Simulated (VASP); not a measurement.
Wanted: the native input for a VASP 6.6.1 run.

```yaml
Task: single point
Functional: PBE
Potentials_or_basis: VASP PAW PBE potentials, release 64 (C)
Cutoff: 520 eV
k_mesh: 20 × 20 × 20
Occupations: fermi-dirac, width 0.08 eV
Spin: no spin polarisation
Dipole_correction: no
Further_INCAR_settings: ALGO = Normal; EDIFF = 1e-06; NBANDS = 11
```

The structure of C lies in POSCAR:

```
C
1.0
   -0.0535020000      1.7566490000      1.7566490000
    1.7566490000     -0.0535020000      1.7566490000
    1.7566490000      1.7566490000     -0.0535020000
C
2
Direct
    0.5000000000      0.5000000000      0.5000000000
    0.7500000000      0.7500000000      0.7500000000
```

This cell differs from its parent crystal: equal xy, yz and zx shear strains of -3 %.

One way to write it, as run:

INCAR

```
  PREC = Accurate
  ENCUT = 520
  EDIFF = 1E-6
  ISMEAR = -1
  SIGMA = 0.08
  LREAL = F
  LASPH = T
  NELM = 100
  ALGO = Normal
  ISIF = 2
  LWAVE = F
  LCHARG = F
  GGA = PE
  NBANDS = 11
```

KPOINTS

```
regular mesh
0
Gamma
  20 20 20
```

Potentials or basis: VASP PAW PBE potentials, release 64 (C).

Command:

```console
$ cat potpaw_PBE.64/C/POTCAR > POTCAR
$ mpirun -np 1 vasp_std > vasp.out
```

It gave:

| Property | Result |
| --- | --- |
| Pressure | 3.9 GPa |
| Largest force | 0.297 eV/Å |
| Band gap on the k mesh | 4.02 eV (least direct gap 5.12 eV) |

Caveat: the cell differs from its parent crystal (equal xy, yz and zx shear strains of -3 %); the cell stands under pressure.

It took 41 s on 1 thread of Intel(R) Xeon(R) Platinum 8488C (Sapphire Rapids), with other jobs on the host, peak memory 0.17 GiB.
